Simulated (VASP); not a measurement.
Runs of VASP 6.6.1 on W. The structure is that of space group Im-3m (No. 229), or close to it. The cells are those of the table. 

```csv
cell,gap on the mesh (eV),pressure (GPa)
"a = 2.757 Å, angles 109.5°, 1 atom",none,(a)
"a = 2.837 Å, angles 109.5°, 1 atom",none,-21.5
"a = 2.811 Å, angles 109.5°, 1 atom",none,-15.3
"a = 2.784 Å, angles 109.5°, 1 atom",none,-8.1
"a = 2.701 Å, angles 109.5°, 1 atom",none,(b)
```

Alike in all rows: task single point; level PBE; potentials or basis VASP PAW PBE potentials, release 64 (W_sv); no spin polarisation; k mesh 18 × 18 × 18; cutoff (eV) 500; smearing methfessel-paxton 0.2 eV.

Question: Estimate the missing entries.

Answer: (a) 0.5; (b) 22.3.

Caveats: spin-orbit coupling is left out, which moves the levels of the heavy elements; the cell stands under tension (at least some runs); the cell stands under pressure (at least some runs).

A k mesh can miss the band edges, and the runs leave out spin-orbit coupling on W.

A gap of «none» marks levels without a gap at the run's occupations.

Timing: 5 timed runs behind this (PBE single point) needed 18 to 32 s of wall time each (median 20 s), on one MPI rank of Intel Xeon (Emerald Rapids) or Intel Xeon 8481C. Launch command: `mpirun -np 1 vasp_std > vasp.out`. The hosts were shared with other jobs, which can slow a run.
